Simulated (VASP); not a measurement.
# MoSe (Fm-3m) in VASP: further runs

The runs below take MoSe through single point, with PBE+U.

All numbers are computed with VASP 6.6.1; they aren't measurements. Logs are shortened: lines on timing, memory, paths and dates and some standing lists are left out, and cuts for length are marked.

### 1 The cell of the first run

It takes space group Fm-3m (No. 225, cubic). Conventional cell: a = 5.803 Å, b = 5.803 Å, c = 5.803 Å, α = 90.00°, β = 90.00°, γ = 90.00°. Mo (site symmetry m-3m) has 6 Se at 2.90 Å within 3.8 Å. Se (site symmetry m-3m) has 6 Mo at 2.90 Å within 3.8 Å.

### 2 Single point, PBE+U, collinear spin

Input file INCAR:

```
PREC = Accurate ; ENCUT = 500
EDIFF = 1E-6 ; ISMEAR = 0
SIGMA = 0.1 ; LREAL = False
LASPH = True ; NELM = 200
ALGO = Normal ; ISIF = 2
LWAVE = False ; LCHARG = False
ISPIN = 2 ; MAGMOM = 2 -2 0 0
LORBIT = 11 ; LMAXMIX = 4
LDAU = True ; LDAUTYPE = 2
LDAUL = 2 -1 ; LDAUU = 4.38 0
LDAUJ = 0 0 ; LDAUPRINT = 1
GGA = PE ; NBANDS = 32
GGA_COMPAT = False
```

Input file KPOINTS:

```
regular mesh
0
Gamma
  12 12 6
```

Input file POSCAR:

```
MoSe
1.0
    0.0000000000      2.9016121386      2.9016121386
    5.8032242772      2.9016121386      2.9016121386
    5.8032242772      5.8032242772      0.0000000000
Mo Se
2 2
Direct
    0.0000000000      0.0000000000      1.0000000000
    0.0000000000      0.0000000000      0.5000000000
    0.5000000000      0.5000000000      0.0000000000
    0.5000000000      0.5000000000      0.5000000000
```

Potentials or basis: VASP PAW PBE potentials, release 64 (Mo_sv, Se).

Started as:

```
$ cat potpaw_PBE.64/Mo_sv/POTCAR potpaw_PBE.64/Se/POTCAR > POTCAR
$ mpirun -np 1 vasp_std > vasp.out
```

OUTCAR:

```text
PREC = Accurate
   ENCUT = 500
   EDIFF = 1E-6
   ISMEAR = 0
   LREAL = False
   LASPH = True
   NELM = 200
   ISIF = 2
   ISPIN = 2
   LORBIT = 11
   GGA = PE

 ion  position               nearest neighbor table
   1  0.000  0.000  0.000-   4 2.90   3 2.90   4 2.90   3 2.90   4 2.90   4 2.90
   2  0.000  0.000  0.500-   3 2.90   3 2.90   4 2.90   4 2.90   3 2.90   3 2.90
   3  0.500  0.500  0.000-   2 2.90   1 2.90   2 2.90   1 2.90   2 2.90   2 2.90
   4  0.500  0.500  0.500-   1 2.90   1 2.90   2 2.90   2 2.90   1 2.90   1 2.90

  LATTYP: Found a simple tetragonal cell.
 ALAT       =     4.1034992392
 C/A-ratio  =     1.4142135624

  Lattice vectors:

 A1 = (   0.0000000000,  -2.9016121386,   2.9016121386)
 A2 = (   0.0000000000,  -2.9016121386,  -2.9016121386)
 A3 = (   5.8032242772,   0.0000000000,   0.0000000000)

Analysis of symmetry for initial positions (statically):
=====================================================================
 Subroutine PRICEL returns following result:

  LATTYP: Found a face centered cubic cell.
 ALAT       =     5.8032242772
[... 12 lines left out ...]
 Subroutine GETGRP returns: Found 16 space group operations
 (whereof 16 operations were pure point group operations)
 out of a pool of 16 trial point group operations.

The static configuration has the point symmetry D_4h.

Analysis of symmetry for dynamics (positions and initial velocities):
=====================================================================
 Subroutine PRICEL returns following result:

  LATTYP: Found a face centered cubic cell.
 ALAT       =     5.8032242772
[... 12 lines left out ...]
 Subroutine GETGRP returns: Found 16 space group operations
 (whereof 16 operations were pure point group operations)
 out of a pool of 16 trial point group operations.

The dynamic configuration has the point symmetry D_4h.

Analysis of structural, dynamic, and magnetic symmetry:
=====================================================================
 Subroutine PRICEL returns following result:

  LATTYP: Found a face centered cubic cell.
 ALAT       =     5.8032242772
[... 12 lines left out ...]
 Subroutine GETGRP returns: Found 16 space group operations
 (whereof 16 operations were pure point group operations)
 out of a pool of 16 trial point group operations.

The overall configuration has the point symmetry D_4h.

 Subroutine INISYM returns: Found 16 space group operations
 (whereof 16 operations are pure point group operations),
 and found     2 'primitive' translations

----------------------------------------------------------------------------------------

                                     Primitive cell

  volume of cell :      48.8594

  direct lattice vectors                    reciprocal lattice vectors
    -2.901612139  2.901612139  0.000000000    -0.172318000  0.172318000 -0.172318000
    -2.901612139  0.000000000  2.901612139    -0.172318000 -0.172318000  0.172318000
     0.000000000  2.901612139  2.901612139     0.172318000  0.172318000  0.172318000

  length of vectors
     4.103499239  4.103499239  4.103499239     0.298463531  0.298463531  0.298463531

  position of ions in fractional coordinates (direct lattice)
     0.000000000  0.000000000  0.000000000
     0.500000000  0.500000000  0.500000000

  ion indices of the primitive-cell ions
[... 137 lines left out ...]
 -0.0000  0.0000 -0.0000  0.0153  0.0000
 -0.0000  0.0000  0.0002  0.0000  0.0772

 occupancies and eigenvectors

  o =  0.0146  v =  0.0000  0.0000  0.0000  0.0000  0.0000  0.0000  1.0000  0.0000  0.0000 -0.0000      0.0000  0.0000  0.0000  0.0000  0.0000  0.0000  0.0000  0.0000  0.0000  0.0000
  o =  0.0153  v =  0.0000  0.0000  0.0000  0.0000  0.0000  0.0000 -0.0000 -0.0000  1.0000 -0.0000      0.0000  0.0000  0.0000  0.0000  0.0000  0.0000  0.0000  0.0000  0.0000  0.0000
  o =  0.0153  v =  0.0000  0.0000  0.0000  0.0000  0.0000  1.0000  0.0000  0.0000  0.0000  0.0000      0.0000  0.0000  0.0000  0.0000  0.0000  0.0000  0.0000  0.0000  0.0000  0.0000
  o =  0.0771  v =  0.0000  0.0000  0.0000  0.0000  0.0000  0.0000 -0.0000  0.5000 -0.0000 -0.8660      0.0000  0.0000  0.0000  0.0000  0.0000  0.0000  0.0000  0.0000  0.0000  0.0000
  o =  0.0776  v =  0.0000  0.0000  0.0000  0.0000  0.0000  0.0000 -0.0000  0.8660 -0.0000  0.5000      0.0000  0.0000  0.0000  0.0000  0.0000  0.0000  0.0000  0.0000  0.0000  0.0000
  o =  0.5801  v =  0.0000  0.0000 -0.8660  0.0000 -0.5000  0.0000  0.0000  0.0000  0.0000  0.0000      0.0000  0.0000  0.0000  0.0000  0.0000  0.0000  0.0000  0.0000  0.0000  0.0000
  o =  0.5985  v =  0.0000 -0.0000  0.5000  0.0000 -0.8660  0.0000  0.0000  0.0000  0.0000  0.0000      0.0000  0.0000  0.0000  0.0000  0.0000  0.0000  0.0000  0.0000  0.0000  0.0000
  o =  0.8453  v =  0.0000 -0.0000  0.0000  1.0000  0.0000  0.0000  0.0000  0.0000  0.0000  0.0000      0.0000  0.0000  0.0000  0.0000  0.0000  0.0000  0.0000  0.0000  0.0000  0.0000
  o =  0.8453  v =  1.0000  0.0000  0.0000  0.0000  0.0000  0.0000  0.0000  0.0000  0.0000  0.0000      0.0000  0.0000  0.0000  0.0000  0.0000  0.0000  0.0000  0.0000  0.0000  0.0000
  o =  0.8535  v =  0.0000  1.0000  0.0000  0.0000 -0.0000  0.0000  0.0000  0.0000  0.0000  0.0000      0.0000  0.0000  0.0000  0.0000  0.0000  0.0000  0.0000  0.0000  0.0000  0.0000

atom =   2  type =  1  l = 2

 onsite density matrix

spin component  1

  0.0153 -0.0000  0.0000  0.0000 -0.0000
 -0.0000  0.0146 -0.0000  0.0000  0.0000
  0.0000 -0.0000  0.0775 -0.0000  0.0002
  0.0000  0.0000 -0.0000  0.0153  0.0000
 -0.0000  0.0000  0.0002  0.0000  0.0772

spin component  2

  0.8453 -0.0000 -0.0000 -0.0000  0.0000
 -0.0000  0.8535 -0.0000  0.0000  0.0000
 -0.0000 -0.0000  0.5847 -0.0000 -0.0080
 -0.0000  0.0000 -0.0000  0.8453 -0.0000
  0.0000  0.0000 -0.0080 -0.0000  0.5939

 occupancies and eigenvectors

  o =  0.0146  v =  0.0000  1.0000 -0.0000 -0.0000 -0.0000  0.0000  0.0000  0.0000  0.0000  0.0000      0.0000  0.0000  0.0000  0.0000  0.0000  0.0000  0.0000  0.0000  0.0000  0.0000
  o =  0.0153  v =  0.0000 -0.0000  0.0000 -1.0000 -0.0000  0.0000  0.0000  0.0000  0.0000  0.0000      0.0000  0.0000  0.0000  0.0000  0.0000  0.0000  0.0000  0.0000  0.0000  0.0000
  o =  0.0153  v =  1.0000  0.0000  0.0000  0.0000  0.0000  0.0000  0.0000  0.0000  0.0000  0.0000      0.0000  0.0000  0.0000  0.0000  0.0000  0.0000  0.0000  0.0000  0.0000  0.0000
  o =  0.0771  v =  0.0000  0.0000 -0.5000 -0.0000  0.8660  0.0000  0.0000  0.0000  0.0000  0.0000      0.0000  0.0000  0.0000  0.0000  0.0000  0.0000  0.0000  0.0000  0.0000  0.0000
  o =  0.0776  v =  0.0000  0.0000 -0.8660 -0.0000 -0.5000  0.0000  0.0000  0.0000  0.0000  0.0000      0.0000  0.0000  0.0000  0.0000  0.0000  0.0000  0.0000  0.0000  0.0000  0.0000
  o =  0.5801  v =  0.0000  0.0000  0.0000  0.0000  0.0000  0.0000  0.0000 -0.8660  0.0000 -0.5000      0.0000  0.0000  0.0000  0.0000  0.0000  0.0000  0.0000  0.0000  0.0000  0.0000
  o =  0.5985  v =  0.0000  0.0000  0.0000  0.0000  0.0000  0.0000 -0.0000  0.5000 -0.0000 -0.8660      0.0000  0.0000  0.0000  0.0000  0.0000  0.0000  0.0000  0.0000  0.0000  0.0000
  o =  0.8453  v =  0.0000  0.0000  0.0000  0.0000  0.0000  1.0000  0.0000  0.0000  0.0000  0.0000      0.0000  0.0000  0.0000  0.0000  0.0000  0.0000  0.0000  0.0000  0.0000  0.0000
  o =  0.8453  v =  0.0000  0.0000  0.0000  0.0000  0.0000  0.0000 -0.0000  0.0000  1.0000 -0.0000      0.0000  0.0000  0.0000  0.0000  0.0000  0.0000  0.0000  0.0000  0.0000  0.0000
  o =  0.8535  v =  0.0000  0.0000  0.0000  0.0000  0.0000  0.0000  1.0000  0.0000  0.0000  0.0000      0.0000  0.0000  0.0000  0.0000  0.0000  0.0000  0.0000  0.0000  0.0000  0.0000

 number of electron      40.0000001 magnetization      -0.0000000

 Free energy of the ion-electron system (eV)
  ---------------------------------------------------
  ext. energy  EPLUGINS =         0.00000000
  ---------------------------------------------------
  free energy    TOTEN  =       -20.82546361 eV

  energy without entropy =      -20.82215056  energy(sigma->0) =      -20.82380709

 E-fermi :   5.7729     XC(G=0): -10.0167

 val. band max:        5.6906310912   @ k =   0.3333  -0.0000   0.1667
 cond. band min:       5.7781930835   @ k =   0.4167  -0.2500   0.1667
 fundamental gap:      0.0875619923
 Fermi energy:         5.7729237908

 spin component 1

 k-point     1 :       0.0000    0.0000    0.0000
  band No.  band energies     occupation
      1     -56.0325      1.00000
      2     -53.7417      1.00000
      3     -30.2476      1.00000
      4     -30.2476      1.00000
      5     -30.2467      1.00000
      6     -27.6951      1.00000
[... 1673 lines left out ...]
     31      12.8522      0.00000
     32      13.0722      0.00000

 [... further k-points ...]

------------------------ aborting loop because EDIFF is reached ----------------------------------------

  FORCE on cell =-STRESS in cart. coord.  units (eV):
  Direction    XX          YY          ZZ          XY          YZ          ZX
  --------------------------------------------------------------------------------------
  -------------------------------------------------------------------------------------
  Total       -3.1515273     -2.8958275     -2.8958275      0.0000000     -0.0000000     -0.0000000
  in kB      -51.6717993    -47.4793984    -47.4793984      0.0000000     -0.0000000     -0.0000000
  external PRESSURE =     -48.8768654 kB  Pullay stress =       0.0000000 kB

 VOLUME and BASIS-vectors are now :
 -----------------------------------------------------------------------------
  energy-cutoff  :      500.00
  volume of cell :       97.72
      direct lattice vectors                 reciprocal lattice vectors
     0.000000000  2.901612139  2.901612139    -0.172318000  0.172318000  0.172318000
     5.803224277  2.901612139  2.901612139     0.172318000 -0.172318000  0.172318000
     5.803224277  5.803224277  0.000000000     0.000000000  0.172318000 -0.172318000

 POSITION                                       TOTAL-FORCE (eV/Angst)
 -----------------------------------------------------------------------------------
      0.00000      0.00000      0.00000        -0.000000      0.000000     -0.000000
      2.90161      2.90161      0.00000        -0.000000      0.000000      0.000000
      2.90161      2.90161      2.90161        -0.000000      0.000000     -0.000000
      5.80322      5.80322      2.90161         0.000000     -0.000000      0.000000
 -----------------------------------------------------------------------------------
    total drift:                               -0.000000      0.000000      0.000000

  FREE ENERGIE OF THE ION-ELECTRON SYSTEM (eV)
  ---------------------------------------------------
  free  energy   TOTEN  =       -20.8254636146 eV

  energy  without entropy=      -20.8221505571  energy(sigma->0) =      -20.82380709

 total charge

# of ion       s       p       d       tot
------------------------------------------
    1        2.182   6.037   3.888  12.107
    2        2.182   6.037   3.888  12.107
    3        1.450   2.346   0.031   3.827
    4        1.450   2.346   0.031   3.827
--------------------------------------------------
tot          7.263  16.767   7.838  31.868

 magnetization (x)

# of ion       s       p       d       tot
------------------------------------------
    1        0.055   0.026   3.496   3.577
    2       -0.055  -0.026  -3.496  -3.577
    3       -0.004   0.056  -0.008   0.044
    4        0.004  -0.056   0.008  -0.044
--------------------------------------------------
tot          0.000   0.000  -0.000  -0.000
```

Wall time 22 min (1 thread of Intel Xeon 6975P-C (Granite Rapids), shared host); peak memory 0.65 GiB.

What came out:

* Free energy: -20.8255 eV
* Pressure: -4.9 GPa
* Band gap on the k mesh: zero (filled and empty bands overlap)
* Net moment: 0.00 μB per cell
* Site moments: Mo +3.58, -3.58; Se +0.04, -0.04 μB
* Valence electrons inside the program's atomic spheres: Mo 12.11; Se 3.83

Eigenvalues of the final occupation matrices:
```tsv
site	spin	trace	eigenvalues
site 1 d	1	3.72	0.58 0.60 0.85 0.85 0.85
site 1 d	2	0.20	0.01 0.02 0.02 0.08 0.08
site 2 d	1	0.20	0.01 0.02 0.02 0.08 0.08
site 2 d	2	3.72	0.58 0.60 0.85 0.85 0.85
```

Caveat: the cell stands under tension.

### 3 Single point, PBE+U, collinear spin

This run uses another cell than the first one, of 27.72 Å³/atom.

Input file INCAR:

```
PREC = Accurate
ENCUT = 500
EDIFF = 1E-6
ISMEAR = 0
SIGMA = 0.1
LREAL = False
LASPH = True
NELM = 200
ALGO = Normal
ISIF = 2
LWAVE = False
LCHARG = False
ISPIN = 2
MAGMOM = 2 -2 0 0
LORBIT = 11
LMAXMIX = 4
LDAU = True
LDAUTYPE = 2
LDAUL = 2 -1
LDAUU = 4.38 0
LDAUJ = 0 0
LDAUPRINT = 1
GGA = PE
NBANDS = 32
GGA_COMPAT = False
```

KPOINTS is that of step 2.

Input file POSCAR:

```
MoSe
1.0
    0.0000000000      3.0263715716      3.0263715716
    6.0527431433      3.0263715716      3.0263715716
    6.0527431433      6.0527431433      0.0000000000
Mo Se
2 2
Direct
    0.0000000000      0.0000000000      1.0000000000
    0.0000000000      0.0000000000      0.5000000000
    0.5000000000      0.5000000000      0.0000000000
    0.5000000000      0.5000000000      0.5000000000
```

Potentials or basis: VASP PAW PBE potentials, release 64 (Mo_sv, Se).

Started as:

```
$ cat potpaw_PBE.64/Mo_sv/POTCAR potpaw_PBE.64/Se/POTCAR > POTCAR
$ mpirun -np 1 vasp_std > vasp.out
```

OUTCAR:

```text
PREC = Accurate
   ENCUT = 500
   EDIFF = 1E-6
   ISMEAR = 0
   LREAL = False
   LASPH = True
   NELM = 200
   ISIF = 2
   ISPIN = 2
   LORBIT = 11
   GGA = PE

 ion  position               nearest neighbor table
   1  0.000  0.000  0.000-   4 3.03   4 3.03   4 3.03   3 3.03   4 3.03   3 3.03
   2  0.000  0.000  0.500-   3 3.03   3 3.03   4 3.03   4 3.03   3 3.03   3 3.03
   3  0.500  0.500  0.000-   2 3.03   2 3.03   2 3.03   1 3.03   2 3.03   1 3.03
   4  0.500  0.500  0.500-   1 3.03   1 3.03   2 3.03   2 3.03   1 3.03   1 3.03

  LATTYP: Found a simple tetragonal cell.
 ALAT       =     4.2799357214
 C/A-ratio  =     1.4142135624

  Lattice vectors:

 A1 = (   0.0000000000,  -3.0263715717,   3.0263715716)
 A2 = (   0.0000000000,  -3.0263715716,  -3.0263715716)
 A3 = (   6.0527431433,   0.0000000000,   0.0000000000)

Analysis of symmetry for initial positions (statically):
[... 1983 lines left out ...]

------------------------ aborting loop because EDIFF is reached ----------------------------------------

  FORCE on cell =-STRESS in cart. coord.  units (eV):
  Direction    XX          YY          ZZ          XY          YZ          ZX
  --------------------------------------------------------------------------------------
  -------------------------------------------------------------------------------------
  Total       -6.4651085     -6.3756244     -6.3756244      0.0000000      0.0000000     -0.0000000
  in kB      -93.4242590    -92.1311656    -92.1311656      0.0000000      0.0000000     -0.0000000
  external PRESSURE =     -92.5621967 kB  Pullay stress =       0.0000000 kB

 VOLUME and BASIS-vectors are now :
 -----------------------------------------------------------------------------
  energy-cutoff  :      500.00
  volume of cell :      110.87
      direct lattice vectors                 reciprocal lattice vectors
     0.000000000  3.026371572  3.026371572    -0.165214346  0.165214346  0.165214346
     6.052743143  3.026371572  3.026371572     0.165214346 -0.165214346  0.165214346
     6.052743143  6.052743143  0.000000000     0.000000000  0.165214346 -0.165214346

 POSITION                                       TOTAL-FORCE (eV/Angst)
 -----------------------------------------------------------------------------------
      0.00000      0.00000      0.00000        -0.000000      0.000000     -0.000000
      3.02637      3.02637      0.00000         0.000000     -0.000000     -0.000000
      3.02637      3.02637      3.02637        -0.000000      0.000000      0.000000
      6.05274      6.05274      3.02637        -0.000000     -0.000000     -0.000000
 -----------------------------------------------------------------------------------
    total drift:                                0.000000     -0.000000     -0.000000

  FREE ENERGIE OF THE ION-ELECTRON SYSTEM (eV)
  ---------------------------------------------------
  free  energy   TOTEN  =       -20.2213271205 eV

  energy  without entropy=      -20.2172553880  energy(sigma->0) =      -20.21929125

 total charge

# of ion       s       p       d       tot
------------------------------------------
    1        2.165   6.018   3.862  12.046
    2        2.165   6.018   3.862  12.046
    3        1.454   2.296   0.020   3.770
    4        1.454   2.296   0.020   3.770
--------------------------------------------------
tot          7.239  16.628   7.765  31.631

 magnetization (x)

# of ion       s       p       d       tot
------------------------------------------
    1        0.056   0.025   3.572   3.652
    2       -0.056  -0.025  -3.572  -3.652
    3       -0.003   0.071  -0.005   0.062
    4        0.003  -0.071   0.005  -0.062
--------------------------------------------------
tot          0.000   0.000   0.000   0.000
```

It took 33 min on 1 thread of Oxide Virtual Turin-like, shared host; peak memory 0.69 GiB.

Results:

* Free energy: -20.2213 eV
* Pressure: -9.3 GPa
* Band gap on the k mesh: zero (filled and empty bands overlap)
* Net moment: 0.00 μB per cell
* Site moments: Mo +3.65, -3.65; Se +0.06, -0.06 μB
* Valence electrons inside the program's atomic spheres: Mo 12.05; Se 3.77

Eigenvalues of the final occupation matrices:
```tsv
site	spin	trace	eigenvalues
site 1 d	1	3.75	0.58 0.60 0.86 0.86 0.86
site 1 d	2	0.15	0.01 0.01 0.01 0.06 0.06
site 2 d	1	0.15	0.01 0.01 0.01 0.06 0.06
site 2 d	2	3.75	0.58 0.60 0.86 0.86 0.86
```

Caveat: the cell stands under tension.

The gap in the log of VASP goes by the Fermi energy; the results here count the filled bands.